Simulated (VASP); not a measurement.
# SbRu2 (Fm-3m) in VASP: a series of runs

Runs on SbRu2. Level: PBE. Tasks: single point, relaxation of cell and atoms.

Everything below comes from runs of VASP 6.6.1. Logs are shortened: lines on timing, memory, paths and dates and some standing lists are left out, and cuts for length are marked.

### Step 1. The cell of the first run

Symmetry: Fm-3m, No. 225, cubic system. The conventional cell has a = 6.065 Å, b = 6.065 Å, c = 6.065 Å, α = 90.00°, β = 90.00°, γ = 90.00°. Sb (site symmetry m-3m) has 8 Ru at 2.63 Å within 3.5 Å. Within 3.5 Å of Ru (site symmetry -43m) lie 4 Sb at 2.63 Å and 6 Ru at 3.03 Å.

### Step 2. Single point, PBE

INCAR reads:

```
SYSTEM = SbRu2
  PREC = Accurate
  ENCUT = 500
  EDIFF = 1E-6
  ISMEAR = 0
  SIGMA = 0.1
  LREAL = .False.
  LASPH = .True.
  NELM = 120
  ALGO = Normal
  ISIF = 2
  LWAVE = .False.
  LCHARG = .False.
  GGA = PE
  NBANDS = 24
  GGA_COMPAT = .False.
```

KPOINTS reads:

```
Automatic mesh
0
Gamma
  6 6 6
  0 0 0
```

POSCAR reads:

```
SbRu2
1.0
    0.0000000000      3.0324436512      3.0324436512
    3.0324436512      0.0000000000      3.0324436512
    3.0324436512      3.0324436512      0.0000000000
Sb Ru
1 2
Direct
    0.0000000000      0.0000000000      0.0000000000
    0.2500000000      0.2500000000      0.2500000000
    0.7500000000      0.7500000000      0.7500000000
```

Potentials or basis: VASP PAW PBE potentials, release 64 (Sb, Ru_pv).

Started as:

```bash
$ cat potpaw_PBE.64/Sb/POTCAR potpaw_PBE.64/Ru_pv/POTCAR > POTCAR
$ mpirun -np 1 vasp_std > vasp.out
```

OUTCAR:

```text
SYSTEM = SbRu2
   PREC = Accurate
   ENCUT = 500
   EDIFF = 1E-6
   ISMEAR = 0
   LREAL = .False.
   LASPH = .True.
   NELM = 120
   ISIF = 2
   GGA = PE

 ion  position               nearest neighbor table
   1  0.000  0.000  0.000-   3 2.63   3 2.63   3 2.63   2 2.63   3 2.63   2 2.63   2 2.63   2 2.63

   2  0.250  0.250  0.250-   1 2.63   1 2.63   1 2.63   1 2.63   3 3.03   3 3.03   3 3.03   3 3.03
                             3 3.03   3 3.03
   3  0.750  0.750  0.750-   1 2.63   1 2.63   1 2.63   1 2.63   2 3.03   2 3.03   2 3.03   2 3.03
                             2 3.03   2 3.03

  LATTYP: Found a face centered cubic cell.
 ALAT       =     6.0648873024

  Lattice vectors:

 A1 = (   0.0000000000,   3.0324436512,   3.0324436512)
 A2 = (   3.0324436512,   0.0000000000,   3.0324436512)
 A3 = (   3.0324436512,   3.0324436512,   0.0000000000)

Analysis of symmetry for initial positions (statically):
=====================================================================
 Subroutine PRICEL returns:
 Original cell was already a primitive cell.

 Routine SETGRP: Setting up the symmetry group for a
 face centered cubic supercell.

 Subroutine GETGRP returns: Found 48 space group operations
 (whereof 48 operations were pure point group operations)
 out of a pool of 48 trial point group operations.

The static configuration has the point symmetry O_h .

Analysis of symmetry for dynamics (positions and initial velocities):
=====================================================================
 Subroutine PRICEL returns:
 Original cell was already a primitive cell.

 Routine SETGRP: Setting up the symmetry group for a
 face centered cubic supercell.

 Subroutine GETGRP returns: Found 48 space group operations
 (whereof 48 operations were pure point group operations)
 out of a pool of 48 trial point group operations.

The dynamic configuration has the point symmetry O_h .

 Subroutine INISYM returns: Found 48 space group operations
 (whereof 48 operations are pure point group operations),
 and found     1 'primitive' translations

----------------------------------------------------------------------------------------

                                     Primitive cell

  volume of cell :      55.7710

  direct lattice vectors                    reciprocal lattice vectors
     0.000000000  3.032443651  3.032443651    -0.164883525  0.164883525  0.164883525
     3.032443651  0.000000000  3.032443651     0.164883525 -0.164883525  0.164883525
     3.032443651  3.032443651  0.000000000     0.164883525  0.164883525 -0.164883525

  length of vectors
     4.288522939  4.288522939  4.288522939     0.285586643  0.285586643  0.285586643

  position of ions in fractional coordinates (direct lattice)
     0.000000000  0.000000000  0.000000000
     0.250000000  0.250000000  0.250000000
     0.750000000  0.750000000  0.750000000

  ion indices of the primitive-cell ions
   primitive index   ion index
                 1           1
                 2           2
                 3           3

----------------------------------------------------------------------------------------

 KPOINTS: Automatic mesh

Automatic generation of k-mesh.
 Grid dimensions read from file:
 generate k-points for:    6    6    6

 Generating k-lattice:

  Cartesian coordinates                     Fractional coordinates (reciprocal lattice)
    -0.027480588  0.027480588  0.027480588     0.166666667  0.000000000  0.000000000
     0.027480588 -0.027480588  0.027480588     0.000000000  0.166666667  0.000000000
     0.027480588  0.027480588 -0.027480588     0.000000000  0.000000000  0.166666667

  Length of vectors
     0.047597774  0.047597774  0.047597774

  Shift w.r.t. Gamma in fractional coordinates (k-lattice)
     0.000000000  0.000000000  0.000000000

 Subroutine IBZKPT returns following result:
 ===========================================

 Found     16 irreducible k-points:

 Following reciprocal coordinates:
            Coordinates               Weight
  0.000000  0.000000  0.000000      1.000000
  0.166667  0.000000  0.000000      8.000000
  0.333333  0.000000  0.000000      8.000000
  0.500000  0.000000  0.000000      4.000000
  0.166667  0.166667  0.000000      6.000000
  0.333333  0.166667  0.000000     24.000000
[... 8 lines left out ...]
 -0.333333  0.333333  0.166667     24.000000
 -0.333333  0.500000  0.166667     12.000000
   k-points           NKPTS =     16   k-points in BZ     NKDIM =     16   number of bands    NBANDS=     24
   number of dos      NEDOS =    301   number of ions     NIONS =      3
   total plane-waves  NPLWV =  32768
   dimension x,y,z NGX =    32 NGY =   32 NGZ =   32
   dimension x,y,z NGXF=    64 NGYF=   64 NGZF=   64
   ions per type =               1   2
   NGX,Y,Z   is equivalent  to a cutoff of  12.40, 12.40, 12.40 a.u.
   NGXF,Y,Z  is equivalent  to a cutoff of  24.81, 24.81, 24.81 a.u.
 SYSTEM =  SbRu2
   PREC   = accura    normal or accurate (medium, high low for compatibility)
   ISTART =      0    job   : 0-new  1-cont  2-samecut
   ICHARG =      2    charge: 1-file 2-atom 10-const
   ISPIN  =      1    spin polarized calculation?
   LNONCOLLINEAR =      F non collinear calculations
   LSORBIT =      F    spin-orbit coupling
   LASPH  =      T    aspherical Exc in radial PAW
   ENCUT  =  500.0 eV  36.75 Ry    6.06 a.u.   7.82  7.82  7.82*2*pi/ulx,y,z
   NELM   =    120;   NELMIN=  2; NELMDL= -5     # of ELM steps
   EDIFF  = 0.1E-05   stopping-criterion for ELM
   LREAL  =      F    real-space projection
   EDIFFG = 0.1E-04   stopping-criterion for IOM
   NSW    =      0    number of steps for IOM
   IBRION =     -1    ionic relax: 0-MD 1-quasi-New 2-CG
   NFREE  =      0    steps in history (QN), initial steepest desc. (CG)
   ISIF   =      2    stress and relaxation
   ISYM   =      2    0-nonsym 1-usesym 2-fastsym
   POTIM  = 0.5000    time-step for ionic-motion
   TEBEG  =    0.0;   TEEND  =   0.0 temperature during run
   PSTRESS=    0.0 pullay stress
   NELECT =      33.0000    total number of electrons
   NUPDOWN=      -1.0000    fix difference up-down
   EMIN   =  10.00;   EMAX   =-10.00  energy-range for DOS
   EFERMI =   0.00;   METHOD = LEGACY
   ISMEAR =     0;   SIGMA  =   0.10  broadening in eV -4-tet -1-fermi 0-gaus
   EFERMI_NEDOS =   21; number of points for ismear=-14 and -15
   IALGO  =     38    algorithm
   IMIX   =      4    mixing-type and parameters
     AMIX     =   0.40;   BMIX     =  1.00
     AMIX_MAG =   1.60;   BMIX_MAG =  1.00
  volume/ion in A,a.u.               =      18.59       125.45
  Fermi-wavevector in a.u.,A,eV,Ry     =   1.374390  2.597221 25.700706  1.888949
  Thomas-Fermi vector in A             =   2.499821
   LORBIT       =      0    0 simple, 1 ext, 2 COOP (PROOUT), +10 PAW based schemes
   GGA     = PE    functional components
   LHFCALC =     F    Hartree Fock is set to
   AEXX    =    0.0000 exact exchange contribution
   IVDW    =     0    specifies the selected vdW correction
   LEPSILON=     F    determine dielectric tensor
   LRPA    =     F    only Hartree local field effects (RPA)
 non-spin polarized calculation
 Gauss-broadening in eV      SIGMA  =   0.10
  energy-cutoff  :      500.00
  volume of cell :       55.77
 maximum number of plane-waves:      1430
   NGX = 15   NGY = 15   NGZ = 15

 number of electron      33.0000010 magnetization

 Free energy of the ion-electron system (eV)
  ---------------------------------------------------
  ext. energy  EPLUGINS =         0.00000000
  ---------------------------------------------------
  free energy    TOTEN  =       -21.30989403 eV

  energy without entropy =      -21.27071992  energy(sigma->0) =      -21.29030698

 E-fermi :   9.4032     XC(G=0): -11.8807

 val. band max:        9.3892124118   @ k =  -0.1667   0.1667   0.0000
 cond. band min:       9.4448428374   @ k =   0.5000   0.3333   0.0000
 fundamental gap:      0.0556304256
 Fermi energy:         9.4031879334

 k-point     1 :       0.0000    0.0000    0.0000
  band No.  band energies     occupation
      1     -32.5810      2.00000
      2     -32.5810      2.00000
      3     -32.5810      2.00000
      4     -32.4509      2.00000
      5     -32.4509      2.00000
      6     -32.4509      2.00000
[... 16 lines left out ...]
     23      15.0155      0.00000
     24      15.0155      0.00000

 k-point     2 :       0.1667    0.0000    0.0000
  band No.  band energies     occupation
      1     -32.5755      2.00000
      2     -32.5728      2.00000
      3     -32.5728      2.00000
      4     -32.4612      2.00000
      5     -32.4601      2.00000
      6     -32.4601      2.00000
[... 16 lines left out ...]
     23      16.1229      0.00000
     24      16.1229      0.00000

 k-point     3 :       0.3333    0.0000    0.0000
  band No.  band energies     occupation
      1     -32.5572      2.00000
      2     -32.5502      2.00000
      3     -32.5502      2.00000
      4     -32.4892      2.00000
      5     -32.4847      2.00000
      6     -32.4847      2.00000
[... 16 lines left out ...]
     23      16.9584      0.00000
     24      17.1912      0.00000

 k-point     4 :       0.5000    0.0000    0.0000
  band No.  band energies     occupation
      1     -32.5287      2.00000
      2     -32.5224      2.00000
      3     -32.5215      2.00000
      4     -32.5215      2.00000
      5     -32.5144      2.00000
      6     -32.5144      2.00000
[... 16 lines left out ...]
     23      17.1125      0.00000
     24      17.8168      0.00000

 k-point     5 :       0.1667    0.1667    0.0000
  band No.  band energies     occupation
      1     -32.5874      2.00000
      2     -32.5874      2.00000
      3     -32.5414      2.00000
      4     -32.4959      2.00000
      5     -32.4462      2.00000
      6     -32.4462      2.00000
[... 235 lines left out ...]
 k-point    14 :       0.5000    0.3333    0.1667
  band No.  band energies     occupation
      1     -32.6063      2.00000
      2     -32.5794      2.00000
      3     -32.5580      2.00000
      4     -32.4811      2.00000
      5     -32.4650      2.00000
      6     -32.4336      2.00000
[... 16 lines left out ...]
     23      17.2054      0.00000
     24      19.8571      0.00000

 k-point    15 :      -0.3333    0.3333    0.1667
  band No.  band energies     occupation
      1     -32.6077      2.00000
      2     -32.6016      2.00000
      3     -32.5204      2.00000
      4     -32.5197      2.00000
      5     -32.4393      2.00000
      6     -32.4386      2.00000
[... 16 lines left out ...]
     23      18.7700      0.00000
     24      18.9459      0.00000

 k-point    16 :      -0.3333    0.5000    0.1667
  band No.  band energies     occupation
      1     -32.6241      2.00000
      2     -32.6116      2.00000
      3     -32.5633      2.00000
      4     -32.4762      2.00000
      5     -32.4295      2.00000
      6     -32.4237      2.00000
[... 16 lines left out ...]
     23      18.7116      0.00000
     24      19.2362      0.00000

------------------------ aborting loop because EDIFF is reached ----------------------------------------

  FORCE on cell =-STRESS in cart. coord.  units (eV):
  Direction    XX          YY          ZZ          XY          YZ          ZX
  --------------------------------------------------------------------------------------
  -------------------------------------------------------------------------------------
  Total       -0.1007706     -0.1007706     -0.1007706      0.0000000     -0.0000000     -0.0000000
  in kB       -2.8949190     -2.8949190     -2.8949190      0.0000000     -0.0000000     -0.0000000
  external PRESSURE =      -2.8949190 kB  Pullay stress =       0.0000000 kB

 VOLUME and BASIS-vectors are now :
 -----------------------------------------------------------------------------
  energy-cutoff  :      500.00
  volume of cell :       55.77
      direct lattice vectors                 reciprocal lattice vectors
     0.000000000  3.032443651  3.032443651    -0.164883525  0.164883525  0.164883525
     3.032443651  0.000000000  3.032443651     0.164883525 -0.164883525  0.164883525
     3.032443651  3.032443651  0.000000000     0.164883525  0.164883525 -0.164883525

 POSITION                                       TOTAL-FORCE (eV/Angst)
 -----------------------------------------------------------------------------------
      0.00000      0.00000      0.00000        -0.000000      0.000000      0.000000
      1.51622      1.51622      1.51622         0.000000     -0.000000     -0.000000
      4.54867      4.54867      4.54867        -0.000000      0.000000     -0.000000
 -----------------------------------------------------------------------------------
    total drift:                               -0.000000     -0.000000      0.000000

  FREE ENERGIE OF THE ION-ELECTRON SYSTEM (eV)
  ---------------------------------------------------
  free  energy   TOTEN  =       -21.3098940340 eV

  energy  without entropy=      -21.2707199206  energy(sigma->0) =      -21.29030698
```

Wall time 16 s (1 thread of Intel Xeon 8481C, shared host); peak memory 0.18 GiB.

What came out:

```
Free energy            : -21.3099 eV
Pressure               : -0.3 GPa
Band gap on the k mesh : zero (an odd number of electrons rules out a gap without spin polarisation)
```

Caveat: spin-orbit coupling is left out, which moves the levels of the heavy elements.

### Step 3. Single point, PBE

This run uses another cell than the first one, of 17.56 Å³/atom.

INCAR reads:

```
SYSTEM = SbRu2
PREC = Accurate
ENCUT = 500
EDIFF = 1E-6
ISMEAR = 0
SIGMA = 0.1
LREAL = .FALSE.
LASPH = .TRUE.
NELM = 120
ALGO = Normal
ISIF = 2
LWAVE = .FALSE.
LCHARG = .FALSE.
GGA = PE
NBANDS = 24
GGA_COMPAT = .FALSE.
```

KPOINTS reads:

```
Automatic mesh
0
G
  6 6 6
  0 0 0
```

POSCAR reads:

```
SbRu2
1.0
    0.0000000000      2.9751140897      2.9751140897
    2.9751140897      0.0000000000      2.9751140897
    2.9751140897      2.9751140897      0.0000000000
Sb Ru
1 2
Direct
    0.0000000000      0.0000000000      0.0000000000
    0.2500000000      0.2500000000      0.2500000000
    0.7500000000      0.7500000000      0.7500000000
```

Potentials or basis: VASP PAW PBE potentials, release 64 (Sb, Ru_pv).

Started as:

```bash
$ cat potpaw_PBE.64/Sb/POTCAR potpaw_PBE.64/Ru_pv/POTCAR > POTCAR
$ mpirun -np 1 vasp_std > vasp.out
```

Wall time 31 s (1 thread of Intel Xeon 8481C, shared host); peak memory 0.17 GiB.

It converged, with:

```
Free energy            : -21.2139 eV
Pressure               : 10.7 GPa
Band gap on the k mesh : zero (an odd number of electrons rules out a gap without spin polarisation)
```

Levels at points of the mesh, in eV from the Fermi level:
```csv
k point,band 13,band 14,band 15,band 16,band 17,band 18,band 19,band 20
"(0.00, 0.00, 0.00)",0.26,0.26,0.26,1.54,1.54,3.24,5.85,5.85
"(0.50, 0.00, 0.00)",-1.41,-1.25,-1.25,-1.12,-1.12,-0.47,4.91,4.91
"(0.50, 0.50, 0.00)",-2.61,-0.86,-0.86,0.10,0.10,0.28,1.45,2.12
```

Caveat: the cell stands under pressure; spin-orbit coupling is left out, which moves the levels of the heavy elements.

(Continued in part 2 of 2.)

The gap in the log of VASP goes by the Fermi energy; the results here count the filled bands.